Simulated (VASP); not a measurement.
# AgGeCl3: single point with PBEsol

Crystal: AgGeCl3.

```
CELL_PARAMETERS angstrom
5.02969 0.00000 0.00000
0.00000 5.02969 0.00000
0.00000 0.00000 5.02969
ATOMIC_POSITIONS crystal
Ag 0.00000 0.00000 0.00000
Ge 0.50000 0.50000 0.50000
Cl 0.50000 0.50000 0.00000
Cl 0.50000 0.00000 0.50000
Cl 0.00000 0.50000 0.50000
```

```json
{"Program": "VASP 6.6.1", "Task": "single point", "Functional": "PBEsol", "Potentials or basis": "VASP PAW PBE potentials, release 64 (Ag, Ge_d, Cl)", "Cutoff": "500 eV", "k mesh": "4 × 4 × 4", "Occupations": "gaussian, width 0.05 eV", "Spin": "no spin polarisation", "Dipole correction": "no", "Further INCAR settings": "ALGO = Normal; EDIFF = 1e-06; NBANDS = 31"}
```

| Property | Result |
| --- | --- |
| Pressure | -0.1 GPa |
| Band gap on the k mesh | zero (bands 23 and 24 overlap by 0.71 eV) |

Levels at points of the mesh, in eV from the Fermi level:
```csv
k point,band 19,band 20,band 21,band 22,band 23,band 24,band 25,band 26,band 27,band 28
"(0.00, 0.00, 0.00)",-3.19,-3.19,-3.15,-3.15,-3.15,-0.72,5.88,5.88,5.88,6.26
"(0.50, 0.00, 0.00)",-3.63,-2.99,-2.86,-2.86,-1.67,0.71,2.52,3.23,5.31,5.31
"(0.50, 0.50, 0.00)",-3.65,-3.08,-3.08,-2.41,-0.21,0.92,1.80,1.80,4.53,4.56
"(0.50, 0.50, 0.50)",-3.64,-2.48,-2.48,-2.48,-0.23,1.14,1.16,1.16,1.16,5.92
```

Run time: 59 s on 1 thread of Intel(R) Xeon(R) Processor (Emerald Rapids) (shared host), peak memory 0.26 GiB.

Caveat: the PAW data sets were made with another functional, which shifts forces and pressure a little.
